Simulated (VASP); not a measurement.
# WSe2 in VASP: single point with LDA

Aim: the single point of WSe2 with LDA.

All numbers are computed with VASP 6.6.1; they aren't measurements. Logs are shortened: lines on timing, memory, paths and dates and some standing lists are left out, and cuts for length are marked.

## (1) The cell of the first run

The cell holds a slab with vacuum, 3 atoms: a = 3.247 Å, b = 3.247 Å, c = 25.143 Å, α = 90.00°, β = 90.00°, γ = 120.00°.

## (2) Single point, LDA

Contents of INCAR:

```
PREC     = Accurate       # precision mode
ENCUT    = 400            # plane-wave cutoff, eV
EDIFF    = 1E-6           # SCF threshold, eV
ISMEAR   = 0              # smearing method
SIGMA    = 0.04           # smearing width, eV
LREAL    = False          # projectors in reciprocal space
LASPH    = True           # aspherical terms in the spheres
NELM     = 120            # most SCF steps
ALGO     = Normal         # electronic algorithm
ISIF     = 2              # what is computed and relaxed
LWAVE    = False          # write WAVECAR
LCHARG   = True           # write CHGCAR
LDIPOL   = True         
IDIPOL   = 3            
DIPOL    = 0.5 0.5 0.646
GGA      = CA             # functional
LELF     = True           # ELF
LVHAR    = True         
LVACPOTAV= True         
NBANDS   = 20             # bands
GGA_COMPAT= False        
NELMDL   = -8
```

Contents of KPOINTS:

```
Automatic mesh
0
Gamma
  12 12 1
```

Contents of POSCAR:

```
WSe2
1.0
    3.2472423422      0.0000000000      0.0000000000
   -1.6236211711      2.8121943606      0.0000000000
    0.0000000000      0.0000000000     25.1431778547
Se W
2 1
Direct
    0.6666666667      0.3333333333      0.5791588502
    0.6666666667      0.3333333333      0.7122282799
    0.0000000000      1.0000000000      0.6459186926
```

Potentials or basis: VASP PAW LDA potentials, release 64 (Se, W_sv).

Command:

```bash
cat potpaw_LDA.64/Se/POTCAR potpaw_LDA.64/W_sv/POTCAR > POTCAR
mpirun -np 1 vasp_std > vasp.out
```

OUTCAR:

```text
PREC = Accurate
   ENCUT = 400
   EDIFF = 1E-6
   ISMEAR = 0
   LREAL = False
   LASPH = True
   NELM = 120
   ISIF = 2
   GGA = CA
   NELMDL = -8

 ion  position               nearest neighbor table
   1  0.667  0.333  0.579-   3 2.52   3 2.52   3 2.52
   2  0.667  0.333  0.712-   3 2.51   3 2.51   3 2.51
   3  0.000  0.000  0.646-   2 2.51   2 2.51   2 2.51   1 2.52   1 2.52   1 2.52

  LATTYP: Found a hexagonal cell.
 ALAT       =     3.2472423422
 C/A-ratio  =     7.7429323731

  Lattice vectors:

 A1 = (   3.2472423422,   0.0000000000,   0.0000000000)
 A2 = (  -1.6236211711,   2.8121943606,   0.0000000000)
 A3 = (   0.0000000000,   0.0000000000,  25.1431778547)

Analysis of symmetry for initial positions (statically):
=====================================================================
 Subroutine PRICEL returns:
 Original cell was already a primitive cell.

 Routine SETGRP: Setting up the symmetry group for a
 hexagonal supercell.

 Subroutine GETGRP returns: Found  6 space group operations
 (whereof  6 operations were pure point group operations)
 out of a pool of 24 trial point group operations.

The static configuration has the point symmetry C_3v.

Analysis of symmetry for dynamics (positions and initial velocities):
=====================================================================
 Subroutine PRICEL returns:
 Original cell was already a primitive cell.

 Routine SETGRP: Setting up the symmetry group for a
 hexagonal supercell.

 Subroutine GETGRP returns: Found  6 space group operations
 (whereof  6 operations were pure point group operations)
 out of a pool of 24 trial point group operations.

The dynamic configuration has the point symmetry C_3v.

 Subroutine INISYM returns: Found  6 space group operations
 (whereof  6 operations are pure point group operations),
 and found     1 'primitive' translations

----------------------------------------------------------------------------------------

                                     Primitive cell

  volume of cell :     229.6044

  direct lattice vectors                    reciprocal lattice vectors
     3.247242342  0.000000000  0.000000000     0.307953609  0.177797099  0.000000000
    -1.623621171  2.812194361  0.000000000     0.000000000  0.355594199  0.000000000
     0.000000000  0.000000000 25.143177855     0.000000000  0.000000000  0.039772220

  length of vectors
     3.247242342  3.247242342 25.143177855     0.355594199  0.355594199  0.039772220

  position of ions in fractional coordinates (direct lattice)
     0.666666667  0.333333333  0.579158850
     0.666666667  0.333333333  0.712228280
     0.000000000  0.000000000  0.645918693

  ion indices of the primitive-cell ions
   primitive index   ion index
                 1           1
                 2           2
                 3           3

----------------------------------------------------------------------------------------

 KPOINTS: Automatic mesh

Automatic generation of k-mesh.
 Grid dimensions read from file:
 generate k-points for:   12   12    1

 Generating k-lattice:

  Cartesian coordinates                     Fractional coordinates (reciprocal lattice)
     0.025662801  0.014816425  0.000000000     0.083333333  0.000000000  0.000000000
     0.000000000  0.029632850  0.000000000     0.000000000  0.083333333  0.000000000
     0.000000000  0.000000000  0.039772220     0.000000000  0.000000000  1.000000000

  Length of vectors
     0.029632850  0.029632850  0.039772220

  Shift w.r.t. Gamma in fractional coordinates (k-lattice)
     0.000000000  0.000000000  0.000000000

 Subroutine IBZKPT returns following result:
 ===========================================

 Found     19 irreducible k-points:

 Following reciprocal coordinates:
            Coordinates               Weight
  0.000000  0.000000  0.000000      1.000000
  0.083333  0.000000  0.000000      6.000000
  0.166667  0.000000  0.000000      6.000000
  0.250000  0.000000  0.000000      6.000000
  0.333333  0.000000  0.000000      6.000000
  0.416667  0.000000  0.000000      6.000000
[... 11 lines left out ...]
  0.333333  0.250000  0.000000     12.000000
  0.333333  0.333333  0.000000      2.000000
   k-points           NKPTS =     19   k-points in BZ     NKDIM =     19   number of bands    NBANDS=     20
   number of dos      NEDOS =    301   number of ions     NIONS =      3
   total plane-waves  NPLWV =  96768
   dimension x,y,z NGX =    24 NGY =   24 NGZ =  168
   dimension x,y,z NGXF=    48 NGYF=   48 NGZF=  336
   ions per type =               2   1
   NGX,Y,Z   is equivalent  to a cutoff of  12.29, 12.29, 11.11 a.u.
   NGXF,Y,Z  is equivalent  to a cutoff of  24.57, 24.57, 22.22 a.u.
 SYSTEM =  unknown system
   PREC   = accura    normal or accurate (medium, high low for compatibility)
   ISTART =      0    job   : 0-new  1-cont  2-samecut
   ICHARG =      2    charge: 1-file 2-atom 10-const
   ISPIN  =      1    spin polarized calculation?
   LNONCOLLINEAR =      F non collinear calculations
   LSORBIT =      F    spin-orbit coupling
   LASPH  =      T    aspherical Exc in radial PAW
   ENCUT  =  400.0 eV  29.40 Ry    5.42 a.u.   5.30  5.30 41.00*2*pi/ulx,y,z
   NELM   =    120;   NELMIN=  2; NELMDL= -8     # of ELM steps
   EDIFF  = 0.1E-05   stopping-criterion for ELM
   LREAL  =      F    real-space projection
   EDIFFG = 0.1E-04   stopping-criterion for IOM
   NSW    =      0    number of steps for IOM
   IBRION =     -1    ionic relax: 0-MD 1-quasi-New 2-CG
   NFREE  =      0    steps in history (QN), initial steepest desc. (CG)
   ISIF   =      2    stress and relaxation
   ISYM   =      2    0-nonsym 1-usesym 2-fastsym
   POTIM  = 0.5000    time-step for ionic-motion
   TEBEG  =    0.0;   TEEND  =   0.0 temperature during run
   PSTRESS=    0.0 pullay stress
   NELECT =      26.0000    total number of electrons
   NUPDOWN=      -1.0000    fix difference up-down
   EMIN   =  10.00;   EMAX   =-10.00  energy-range for DOS
   EFERMI =   0.00;   METHOD = LEGACY
   ISMEAR =     0;   SIGMA  =   0.04  broadening in eV -4-tet -1-fermi 0-gaus
   EFERMI_NEDOS =   21; number of points for ismear=-14 and -15
   IALGO  =     38    algorithm
   IMIX   =      4    mixing-type and parameters
     AMIX     =   0.40;   BMIX     =  1.00
     AMIX_MAG =   1.60;   BMIX_MAG =  1.00
  volume/ion in A,a.u.               =      76.53       516.48
  Fermi-wavevector in a.u.,A,eV,Ry     =   0.792026  1.496711  8.534996  0.627305
  Thomas-Fermi vector in A             =   1.897682
   LORBIT       =      0    0 simple, 1 ext, 2 COOP (PROOUT), +10 PAW based schemes
   GGA     = CA    functional components
   LHFCALC =     F    Hartree Fock is set to
   AEXX    =    0.0000 exact exchange contribution
   IVDW    =     0    specifies the selected vdW correction
   LEPSILON=     F    determine dielectric tensor
   LRPA    =     F    only Hartree local field effects (RPA)
 non-spin polarized calculation
 Gauss-broadening in eV      SIGMA  =   0.04
  energy-cutoff  :      400.00
  volume of cell :      229.60
 maximum number of plane-waves:      4199
 NGX is ok and might be reduce to    24
   NGX = 11   NGY = 11   NGZ = 83

 dipolmoment           0.000000      0.000000     -0.000003 electrons x Angstroem

 number of electron      25.9999995 magnetization

 dipolmoment           0.000000      0.000000      0.000546 electrons x Angstroem

 Free energy of the ion-electron system (eV)
  ---------------------------------------------------
  ext. energy  EPLUGINS =         0.00000000
  ---------------------------------------------------
  free energy    TOTEN  =       -24.12353094 eV

  energy without entropy =      -24.12353094  energy(sigma->0) =      -24.12353094

 E-fermi :  -2.1749     XC(G=0):  -3.3038

 val. band max:       -2.3762367204   @ k =   0.3333   0.3333   0.0000
 cond. band min:      -0.7094409738   @ k =   0.1667   0.1667   0.0000
 fundamental gap:      1.6667957466
 Fermi energy:        -2.1748607741

 k-point     1 :       0.0000    0.0000    0.0000
  band No.  band energies     occupation
      1     -75.8665      2.00000
      2     -40.4136      2.00000
      3     -40.2328      2.00000
      4     -40.2328      2.00000
      5     -17.3281      2.00000
      6     -16.0203      2.00000
[... 12 lines left out ...]
     19       2.5901      0.00000
     20       3.0169      0.00000

 k-point     2 :       0.0833    0.0000    0.0000
  band No.  band energies     occupation
      1     -75.8657      2.00000
      2     -40.4100      2.00000
      3     -40.2516      2.00000
      4     -40.2372      2.00000
      5     -17.2170      2.00000
      6     -15.9649      2.00000
[... 12 lines left out ...]
     19       2.7341      0.00000
     20       3.2164      0.00000

 k-point     3 :       0.1667    0.0000    0.0000
  band No.  band energies     occupation
      1     -75.8633      2.00000
      2     -40.4001      2.00000
      3     -40.3026      2.00000
      4     -40.2491      2.00000
      5     -16.8980      2.00000
      6     -15.8064      2.00000
[... 12 lines left out ...]
     19       3.1361      0.00000
     20       3.6450      0.00000

 k-point     4 :       0.2500    0.0000    0.0000
  band No.  band energies     occupation
      1     -75.8600      2.00000
      2     -40.3866      2.00000
      3     -40.3715      2.00000
      4     -40.2653      2.00000
      5     -16.4167      2.00000
      6     -15.5696      2.00000
[... 314 lines left out ...]
 k-point    18 :       0.3333    0.2500    0.0000
  band No.  band energies     occupation
      1     -75.8523      2.00000
      2     -40.4597      2.00000
      3     -40.3770      2.00000
      4     -40.3544      2.00000
      5     -14.9522      2.00000
      6     -14.8544      2.00000
[... 12 lines left out ...]
     19       4.8881      0.00000
     20       6.0755      0.00000

 k-point    19 :       0.3333    0.3333    0.0000
  band No.  band energies     occupation
      1     -75.8518      2.00000
      2     -40.4382      2.00000
      3     -40.4100      2.00000
      4     -40.3526      2.00000
      5     -14.8558      2.00000
      6     -14.8013      2.00000
[... 12 lines left out ...]
     19       4.2597      0.00000
     20       6.2946      0.00000

------------------------ aborting loop because EDIFF is reached ----------------------------------------

  FORCE on cell =-STRESS in cart. coord.  units (eV):
  Direction    XX          YY          ZZ          XY          YZ          ZX
  --------------------------------------------------------------------------------------
  -------------------------------------------------------------------------------------
  Total        0.0611978      0.0611978     -0.1670313     -0.0000000      0.0000000      0.0000000
  in kB        0.4270374      0.4270374     -1.1655428     -0.0000000      0.0000000      0.0000000
  external PRESSURE =      -0.1038227 kB  Pullay stress =       0.0000000 kB

 VOLUME and BASIS-vectors are now :
 -----------------------------------------------------------------------------
  energy-cutoff  :      400.00
  volume of cell :      229.60
      direct lattice vectors                 reciprocal lattice vectors
     3.247242342  0.000000000  0.000000000     0.307953609  0.177797099  0.000000000
    -1.623621171  2.812194361  0.000000000     0.000000000  0.355594199  0.000000000
     0.000000000  0.000000000 25.143177855     0.000000000  0.000000000  0.039772220

 POSITION                                       TOTAL-FORCE (eV/Angst)
 -----------------------------------------------------------------------------------
      1.62362      0.93740     14.56189        -0.000000      0.000000      0.127787
      1.62362      0.93740     17.90768         0.000000      0.000000      0.043627
      0.00000      0.00000     16.24045         0.000000     -0.000000     -0.171414
 -----------------------------------------------------------------------------------
    total drift:                                0.000000     -0.000000      0.000062

  FREE ENERGIE OF THE ION-ELECTRON SYSTEM (eV)
  ---------------------------------------------------
  free  energy   TOTEN  =       -24.1235309408 eV

  energy  without entropy=      -24.1235309408  energy(sigma->0) =      -24.12353094

 vacuum level on the upper side and lower side of the slab         2.993         2.982
```

Wall time 90 s (1 thread of Intel Xeon (Emerald Rapids), shared host); peak memory 0.26 GiB.

Results:

```
Free energy            : -24.1235 eV
Largest force          : 0.171 eV/Å
Band gap on the k mesh : 1.67 eV (least direct gap 1.77 eV)
```

Forces in eV/Å, atoms in the order of the input:
```
Se   0.000  0.000  0.128
Se   0.000  0.000  0.044
W    0.000  0.000 -0.171
```

Levels at points of the mesh, in eV from the valence-band top:
| k point | band 9 | band 10 | band 11 | band 12 | band 13 | band 14 | band 15 | band 16 | band 17 | band 18 |
| --- | --- | --- | --- | --- | --- | --- | --- | --- | --- | --- |
| (0.00, 0.00, 0.00) | -2.32 | -2.29 | -1.14 | -1.14 | -0.47 | 3.13 | 3.13 | 3.33 | 3.33 | 4.48 |
| (0.50, 0.00, 0.00) | -4.24 | -3.00 | -2.19 | -0.99 | -0.77 | 2.60 | 2.89 | 3.78 | 4.55 | 4.60 |

Caveat: spin-orbit coupling is left out, which moves the levels of the heavy elements.
